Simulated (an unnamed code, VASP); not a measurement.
## One calculation of EuS, two programs

File POSCAR:

```
EuS
1.0
    0.0000000000      2.9982257404      2.9982257404
    2.9982257404      0.0000000000      2.9982257404
    2.9982257404      2.9982257404      0.0000000000
Eu S
1 1
Direct
    0.0000000000      0.0000000000      0.0000000000
    0.5000000000      0.5000000000      0.5000000000
```

INCAR.step1

```
SYSTEM = EuS
PREC = Accurate
ENCUT = 800
ISMEAR = -1
SIGMA = 0.05
LREAL = .FALSE.
LASPH = .TRUE.
NELM = 200
ISPIN = 2
MAGMOM = 7 0
LMAXMIX = 6
NBANDS = 22
GGA = PE
ALGO = Normal
EDIFF = 1E-5
LWAVE = .TRUE.
LCHARG = .FALSE.
GGA_COMPAT = .FALSE.
```

The input INCAR.step2:

```
SYSTEM = EuS
PREC = Accurate
ENCUT = 800
EDIFF = 1E-6
ISMEAR = -1
SIGMA = 0.05
LREAL = .FALSE.
LASPH = .TRUE.
NELM = 200
ALGO = Normal
ISIF = 2
LWAVE = .FALSE.
LCHARG = .FALSE.
ISPIN = 2
MAGMOM = 7 0
LORBIT = 11
LMAXMIX = 6
METAGGA = R2SCAN
LMIXTAU = .TRUE.
NBANDS = 22
ISTART = 1
GGA_COMPAT = .FALSE.
```

File KPOINTS:

```
Automatic mesh
0
G
  8 8 8
  0 0 0
```

The input input.yaml:

```yaml
crystal:
  lattice:
    - [0.0, 2.9982257404, 2.9982257404]
    - [2.9982257404, 0.0, 2.9982257404]
    - [2.9982257404, 2.9982257404, 0.0]
  atoms:
    - { symbol: Eu, position: [0.0, 0.0, 0.0], spin: 7.0 }
    - { symbol: S, position: [0.5, 0.5, 0.5] }
hamiltonian:
  xc: r2scan
  pseudopotentials: { kind: paw }
magnetization:
  spin_polarized: true
kpoints:
  mp_grid: { grid: [8, 8, 8] }
scf:
  occupations: { method: fermi_dirac, width: 0.05 }
output:
  forces: true
  stress: true
  eigenvalues: true
```

Alike in both runs: task single point; functional r2SCAN; k mesh 8 × 8 × 8; occupations fermi-dirac, width 0.05 eV; collinear spin.

|  | VASP | unnamed code |
| --- | --- | --- |
| version | VASP 6.6.1 | unnamed code |
| potentials or method | VASP PAW PBE potentials, release 64 (Eu, S) | unnamed-code PAW |
| plane-wave cutoff (eV) | 800 | 500 |
| valence electrons in the cell | 23 | 23 |

|  | VASP | unnamed code | unnamed code less VASP |
| --- | --- | --- | --- |
| gap on the k mesh at the Fermi level (eV) | none | none | - |
| pressure (GPa) | -3.3 | -3.0 | +0.39 |
| net moment per atom (μB) | 3.50 | 3.50 | +0.002 |
| size of the moment on the site where the two differ most (μB) | 6.54 | 6.83 | +0.286 |

VASP's potentials were made for PBE, not for r2SCAN. Site moments also hang on the region over which each program counts them. A gap of «none» marks a metal or a gap that the smearing closes.

Spin-orbit coupling is off throughout. Noted on the unnamed code's run: the magnetic or orbital state may not be the lowest.

Cost of the runs:

- unnamed code: 7.4 s of wall time on 2 threads of an Intel Xeon at 2.8 GHz (Skylake/Cascade Lake), started by `dft run input.yaml --threads 2 --pin off --max-ram 5632MiB --backend cpu --events-out ev --progress --plain --runs-dir out`.

Each run was timed once on a host shared with other jobs, which can slow it. A time includes anything else that the run computed. The unnamed code was a development build.
